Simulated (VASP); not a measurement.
# BeTe (P1) in VASP: single point with PBE

Aim: the single point of BeTe with PBE.

All numbers are computed with VASP 6.6.1; they aren't measurements. Logs are shortened: lines on timing, memory, paths and dates and some standing lists are left out, and cuts for length are marked.

### 1 The cell of the first run

The typed cell holds 16 atoms: a = 8.001 Å, b = 8.001 Å, c = 8.001 Å, α = 60.00°, β = 60.00°, γ = 60.00°.

### 2 Single point, PBE

INCAR reads:

```
PREC = Accurate ; ENCUT = 520
EDIFF = 1E-6 ; ISMEAR = -1
SIGMA = 0.026 ; LREAL = Auto
LASPH = True ; NELM = 60
ALGO = Normal ; ISIF = 2
LWAVE = False ; LCHARG = True
GGA = PE ; LELF = True
LVHAR = True ; NBANDS = 46
```

KPOINTS reads:

```
Automatic mesh
0
Gamma
  2 2 2
```

POSCAR reads:

```
BeTe
1.0
    0.0000000000      5.6572472447      5.6572472447
    5.6572472447      0.0000000000      5.6572472447
    5.6572472447      5.6572472447      0.0000000000
Be Te
8 8
Direct
   -0.0015225603     -0.0025762530      0.0038742341
    0.0003446022     -0.0002311195      0.5081843476
    0.0108300906      0.4946192696      0.0047619450
    0.0061677524      0.5072561576      0.4866496692
    0.4828203333     -0.0019749888      0.0020699113
    0.5174401742     -0.0102341293      0.4957927201
    0.5065805640      0.5072671170     -0.0085786422
    0.4976653624      0.5018811937      0.4972642839
    0.1142583967      0.1140446885      0.1444649605
    0.1338263942      0.1326804305      0.6128687416
    0.1368949361      0.6211283241      0.1143445694
    0.1163744435      0.6362032353      0.6265605597
    0.6143920090      0.1343311450      0.1213391373
    0.6297439101      0.1189682846      0.6228969404
    0.6257744883      0.6361487919      0.1181486280
    0.6361823771      0.6228412596      0.6121326946
```

Potentials or basis: VASP PAW PBE potentials, release 64 (Be, Te).

The run is started by

```console
$ cat potpaw_PBE.64/Be/POTCAR potpaw_PBE.64/Te/POTCAR > POTCAR
$ mpirun -np 1 vasp_std > vasp.out
```

OUTCAR:

```text
PREC = Accurate
   ENCUT = 520
   EDIFF = 1E-6
   ISMEAR = -1
   LREAL = Auto
   LASPH = True
   NELM = 60
   ISIF = 2
   GGA = PE

 ion  position               nearest neighbor table
   1  0.998  0.997  0.004-   9 2.44  11 2.46  13 2.51  10 2.56
   2  0.000  1.000  0.508-  12 2.38   9 2.38  14 2.42  10 2.43
   3  0.011  0.495  0.005-  11 2.37  12 2.48   9 2.49  15 2.52
   4  0.006  0.507  0.487-  16 2.42  11 2.43  10 2.45  12 2.48
   5  0.483  0.998  0.002-  15 2.37   9 2.41  14 2.48  13 2.53
   6  0.517  0.990  0.496-  16 2.40  14 2.41  13 2.45  10 2.51
[... 8 lines left out ...]
  15  0.626  0.636  0.118-   5 2.37   7 2.45   8 2.48   3 2.52
  16  0.636  0.623  0.612-   6 2.40   4 2.42   8 2.45   7 2.48

  LATTYP: Found a face centered cubic cell.
 ALAT       =    11.3144944894

  Lattice vectors:

 A1 = (   0.0000000000,   5.6572472447,   5.6572472447)
 A2 = (   5.6572472447,   0.0000000000,   5.6572472447)
 A3 = (   5.6572472447,   5.6572472447,   0.0000000000)

Analysis of symmetry for initial positions (statically):
=====================================================================
 Subroutine PRICEL returns:
 Original cell was already a primitive cell.

 Routine SETGRP: Setting up the symmetry group for a
 face centered cubic supercell.

 Subroutine GETGRP returns: Found  1 space group operations
 (whereof  1 operations were pure point group operations)
 out of a pool of 48 trial point group operations.

The static configuration has the point symmetry C_1 .

Analysis of symmetry for dynamics (positions and initial velocities):
=====================================================================
 Subroutine PRICEL returns:
 Original cell was already a primitive cell.

 Routine SETGRP: Setting up the symmetry group for a
 face centered cubic supercell.

 Subroutine GETGRP returns: Found  1 space group operations
 (whereof  1 operations were pure point group operations)
 out of a pool of 48 trial point group operations.

The dynamic configuration has the point symmetry C_1 .

 Subroutine INISYM returns: Found  1 space group operations
 (whereof  1 operations are pure point group operations),
 and found     1 'primitive' translations

----------------------------------------------------------------------------------------

                                     Primitive cell

  volume of cell :     362.1141

  direct lattice vectors                    reciprocal lattice vectors
     0.000000000  5.657247245  5.657247245    -0.088382208  0.088382208  0.088382208
     5.657247245  0.000000000  5.657247245     0.088382208 -0.088382208  0.088382208
     5.657247245  5.657247245  0.000000000     0.088382208  0.088382208 -0.088382208

  length of vectors
     8.000555779  8.000555779  8.000555779     0.153082474  0.153082474  0.153082474

  position of ions in fractional coordinates (direct lattice)
     0.998477440  0.997423747  0.003874234
     0.000344602  0.999768880  0.508184348
     0.010830091  0.494619270  0.004761945
     0.006167752  0.507256158  0.486649669
     0.482820333  0.998025011  0.002069911
     0.517440174  0.989765871  0.495792720
[... 8 lines left out ...]
     0.625774488  0.636148792  0.118148628
     0.636182377  0.622841260  0.612132695

  ion indices of the primitive-cell ions
   primitive index   ion index
                 1           1
                 2           2
                 3           3
                 4           4
                 5           5
                 6           6
[... 8 lines left out ...]
                15          15
                16          16

----------------------------------------------------------------------------------------

 KPOINTS: Automatic mesh

Automatic generation of k-mesh.
 Grid dimensions read from file:
 generate k-points for:    2    2    2

 Generating k-lattice:

  Cartesian coordinates                     Fractional coordinates (reciprocal lattice)
    -0.044191104  0.044191104  0.044191104     0.500000000  0.000000000  0.000000000
     0.044191104 -0.044191104  0.044191104     0.000000000  0.500000000  0.000000000
     0.044191104  0.044191104 -0.044191104     0.000000000  0.000000000  0.500000000

  Length of vectors
     0.076541237  0.076541237  0.076541237

  Shift w.r.t. Gamma in fractional coordinates (k-lattice)
     0.000000000  0.000000000  0.000000000

 Subroutine IBZKPT returns following result:
 ===========================================

 Found      8 irreducible k-points:

 Following reciprocal coordinates:
            Coordinates               Weight
  0.000000  0.000000  0.000000      1.000000
  0.500000  0.000000  0.000000      1.000000
  0.000000  0.500000  0.000000      1.000000
  0.000000  0.000000  0.500000      1.000000
  0.500000  0.500000  0.500000      1.000000
  0.500000  0.500000  0.000000      1.000000
  0.000000  0.500000  0.500000      1.000000
  0.500000  0.000000  0.500000      1.000000
   k-points           NKPTS =      8   k-points in BZ     NKDIM =      8   number of bands    NBANDS=     46
   number of dos      NEDOS =    301   number of ions     NIONS =     16
   total plane-waves  NPLWV = 216000
   dimension x,y,z NGX =    60 NGY =   60 NGZ =   60
   dimension x,y,z NGXF=   120 NGYF=  120 NGZF=  120
   ions per type =               8   8
   NGX,Y,Z   is equivalent  to a cutoff of  12.47, 12.47, 12.47 a.u.
   NGXF,Y,Z  is equivalent  to a cutoff of  24.94, 24.94, 24.94 a.u.
 SYSTEM =  unknown system
   PREC   = accura    normal or accurate (medium, high low for compatibility)
   ISTART =      0    job   : 0-new  1-cont  2-samecut
   ICHARG =      2    charge: 1-file 2-atom 10-const
   ISPIN  =      1    spin polarized calculation?
   LNONCOLLINEAR =      F non collinear calculations
   LSORBIT =      F    spin-orbit coupling
   LASPH  =      T    aspherical Exc in radial PAW
   ENCUT  =  520.0 eV  38.22 Ry    6.18 a.u.  14.88 14.88 14.88*2*pi/ulx,y,z
   NELM   =     60;   NELMIN=  2; NELMDL= -5     # of ELM steps
   EDIFF  = 0.1E-05   stopping-criterion for ELM
   LREAL  =      T    real-space projection
   EDIFFG = 0.1E-04   stopping-criterion for IOM
   NSW    =      0    number of steps for IOM
   IBRION =     -1    ionic relax: 0-MD 1-quasi-New 2-CG
   NFREE  =      0    steps in history (QN), initial steepest desc. (CG)
   ISIF   =      2    stress and relaxation
   ISYM   =      2    0-nonsym 1-usesym 2-fastsym
   POTIM  = 0.5000    time-step for ionic-motion
   TEBEG  =    0.0;   TEEND  =   0.0 temperature during run
   PSTRESS=    0.0 pullay stress
   NELECT =      64.0000    total number of electrons
   NUPDOWN=      -1.0000    fix difference up-down
   EMIN   =  10.00;   EMAX   =-10.00  energy-range for DOS
   EFERMI =   0.00;   METHOD = LEGACY
   ISMEAR =    -1;   SIGMA  =   0.03  broadening in eV -4-tet -1-fermi 0-gaus
   EFERMI_NEDOS =   21; number of points for ismear=-14 and -15
   IALGO  =     38    algorithm
   IMIX   =      4    mixing-type and parameters
     AMIX     =   0.40;   BMIX     =  1.00
     AMIX_MAG =   1.60;   BMIX_MAG =  1.00
  volume/ion in A,a.u.               =      22.63       152.73
  Fermi-wavevector in a.u.,A,eV,Ry     =   0.918727  1.736142 11.484116  0.844059
  Thomas-Fermi vector in A             =   2.043841
   LORBIT       =      0    0 simple, 1 ext, 2 COOP (PROOUT), +10 PAW based schemes
   GGA     = PE    functional components
   LHFCALC =     F    Hartree Fock is set to
   AEXX    =    0.0000 exact exchange contribution
   IVDW    =     0    specifies the selected vdW correction
   LEPSILON=     F    determine dielectric tensor
   LRPA    =     F    only Hartree local field effects (RPA)
 non-spin polarized calculation
  energy-cutoff  :      520.00
  volume of cell :      362.11
 maximum number of plane-waves:      9762
 NGX is ok and might be reduce to    60
   NGX = 29   NGY = 29   NGZ = 29

 number of electron      63.9999998 magnetization

 Free energy of the ion-electron system (eV)
  ---------------------------------------------------
  ext. energy  EPLUGINS =         0.00000000
  ---------------------------------------------------
  free energy    TOTEN  =       -60.08645999 eV

  energy without entropy =      -60.08645999  energy(sigma->0) =      -60.08645999

 E-fermi :   5.6639     XC(G=0):  -8.9910

 val. band max:        5.0513108971   @ k =   0.0000   0.0000   0.0000
 cond. band min:       6.8319747761   @ k =   0.0000   0.0000   0.0000
 fundamental gap:      1.7806638790
 Fermi energy:         5.6638748913

 k-point     1 :       0.0000    0.0000    0.0000
  band No.  band energies     occupation
      1      -7.2565      2.00000
      2      -6.0248      2.00000
      3      -6.0073      2.00000
      4      -5.8640      2.00000
      5      -5.8510      2.00000
      6      -5.5200      2.00000
[... 36 lines left out ...]
     43       8.5542      0.00000
     44       8.5894      0.00000

 k-point     2 :       0.5000    0.0000    0.0000
  band No.  band energies     occupation
      1      -6.7530      2.00000
      2      -6.6790      2.00000
      3      -5.8824      2.00000
      4      -5.7764      2.00000
      5      -5.7550      2.00000
      6      -5.6994      2.00000
[... 36 lines left out ...]
     43       9.4550      0.00000
     44       9.5502      0.00000

 k-point     3 :       0.0000    0.5000    0.0000
  band No.  band energies     occupation
      1      -6.7706      2.00000
      2      -6.6594      2.00000
      3      -5.8492      2.00000
      4      -5.7802      2.00000
      5      -5.7558      2.00000
      6      -5.7225      2.00000
[... 224 lines left out ...]
     43      10.3282      0.00000
     44      10.3769      0.00000

 k-point     8 :       0.5000    0.0000    0.5000
  band No.  band energies     occupation
      1      -6.6273      2.00000
      2      -6.4290      2.00000
      3      -6.1125      2.00000
      4      -6.0724      2.00000
      5      -5.9355      2.00000
      6      -5.8648      2.00000
[... 36 lines left out ...]
     43      10.2718      0.00000
     44      10.3646      0.00000
 [bands above 44 left out]

------------------------ aborting loop because EDIFF is reached ----------------------------------------

  FORCE on cell =-STRESS in cart. coord.  units (eV):
  Direction    XX          YY          ZZ          XY          YZ          ZX
  --------------------------------------------------------------------------------------
  -------------------------------------------------------------------------------------
  Total        2.1006502      2.0904059      2.0262099     -0.1849227     -0.0774897      0.6669102
  in kB        9.2943463      9.2490203      8.9649843     -0.8181924     -0.3428539      2.9507502
  external PRESSURE =       9.1694503 kB  Pullay stress =       0.0000000 kB

 VOLUME and BASIS-vectors are now :
 -----------------------------------------------------------------------------
  energy-cutoff  :      520.00
  volume of cell :      362.11
      direct lattice vectors                 reciprocal lattice vectors
     0.000000000  5.657247245  5.657247245    -0.088382208  0.088382208  0.088382208
     5.657247245  0.000000000  5.657247245     0.088382208 -0.088382208  0.088382208
     5.657247245  5.657247245  0.000000000     0.088382208  0.088382208 -0.088382208

 POSITION                                       TOTAL-FORCE (eV/Angst)
 -----------------------------------------------------------------------------------
      5.66459      5.67055     11.29131        -0.099461     -0.475468      0.046744
      8.53086      2.87687      5.65789         0.262867      0.032435      0.035003
      2.82512      0.08821      2.85945        -0.182899     -0.508275     -0.380192
      5.62277      2.78799      2.90457         0.001978      0.257335     -0.015624
      5.65778      2.74314      8.37751         0.198366      0.128425      0.632378
      8.40417      5.73211      8.52664         0.198052     -0.562096     -0.018792
[... 8 lines left out ...]
      4.26725      4.20856      7.13901        -0.320919      0.470570     -0.400802
      6.98655      7.06203      7.12261         0.137474      0.074007     -0.277606
 -----------------------------------------------------------------------------------
    total drift:                                0.002843     -0.012045      0.012124

  FREE ENERGIE OF THE ION-ELECTRON SYSTEM (eV)
  ---------------------------------------------------
  free  energy   TOTEN  =       -60.0864599929 eV

  energy  without entropy=      -60.0864599929  energy(sigma->0) =      -60.08645999
```

Wall time 4 min (1 thread of Intel Xeon Platinum 8375C at 2.90GHz (Ice Lake), shared host); peak memory 0.49 GiB.

Results:

* Free energy: -60.0865 eV
* Pressure: 0.9 GPa
* Largest force: 0.858 eV/Å
* Band gap on the k mesh: 1.78 eV

Forces on the atoms (eV/Å):
```
Be  -0.099 -0.475  0.047
Be   0.263  0.032  0.035
Be  -0.183 -0.508 -0.380
Be   0.002  0.257 -0.016
Be   0.198  0.128  0.632
Be   0.198 -0.562 -0.019
Be  -0.170  0.091  0.074
Be  -0.086 -0.096 -0.063
Te  -0.221 -0.605  0.538
Te   0.279  0.547 -0.282
Te   0.512 -0.035  0.241
Te  -0.601  0.571 -0.222
Te  -0.488  0.300  0.085
Te   0.580 -0.189  0.007
Te  -0.321  0.471 -0.401
Te   0.137  0.074 -0.278
```

Levels at points of the mesh, in eV from the valence-band top:
```tsv
k point	band 30	band 31	band 32	band 33	band 34	band 35
(0.00, 0.00, 0.00)	-0.16	-0.08	0.00	1.78	1.91	2.03
(0.50, 0.00, 0.00)	-0.77	-0.71	-0.63	2.72	2.75	2.76
(0.00, 0.50, 0.00)	-0.74	-0.68	-0.60	2.77	2.83	2.85
(0.00, 0.00, 0.50)	-0.76	-0.75	-0.65	2.70	2.73	2.82
(0.50, 0.50, 0.50)	-0.77	-0.69	-0.59	2.77	2.81	2.83
(0.50, 0.50, 0.00)	-1.26	-1.21	-1.14	2.50	2.53	3.58
(0.00, 0.50, 0.50)	-1.29	-1.18	-1.15	2.50	2.54	3.56
(0.50, 0.00, 0.50)	-1.34	-1.24	-1.00	2.49	2.55	3.52
```

Caveat: the k points lie up to 0.48 Å⁻¹ apart; the atoms stand as in a frame of molecular dynamics; spin-orbit coupling is left out, which moves the levels of the heavy elements.
